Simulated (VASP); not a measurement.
Zn, 2 atoms in the cell. The structure is cubic, space group Fd-3m (No. 227). Conventional cell: a = 5.769 Å, b = 5.769 Å, c = 5.769 Å, α = 90.00°, β = 90.00°, γ = 90.00°. Zn (site symmetry -43m) has 4 Zn at 2.50 Å within 3.3 Å.  This cell differs from its parent crystal: volume scaled by 0.975.

| Property | Result |
| --- | --- |
| Program | VASP 6.6.1 |
| Task | electric field gradients |
| Functional | PBE |
| Potentials or basis | VASP PAW PBE potentials, release 64 (Zn) |
| Cutoff | 520 eV |
| k mesh | 11 × 11 × 11 |
| Occupations | fermi-dirac, width 0.05 eV |
| Spin | no spin polarisation |
| Dipole correction | no |
| Further INCAR settings | ALGO = Normal; EDIFF = 1e-08; NBANDS = 19 |

Potentials or basis: VASP PAW PBE potentials, release 64 (Zn).

Command:

```bash
$ cat potpaw_PBE.64/Zn/POTCAR > POTCAR
$ mpirun -np 1 vasp_std > vasp.out
```

Hardware: 1 thread of Intel(R) Xeon(R) Platinum 8488C (Sapphire Rapids), on a shared host.

Problem. How long does it take, and how much memory?

Solution. Wall time 47 s on 1 thread of Intel(R) Xeon(R) Platinum 8488C (Sapphire Rapids) (shared host), peak memory 0.18 GiB. Counts: scf iterations 13, k points 56.
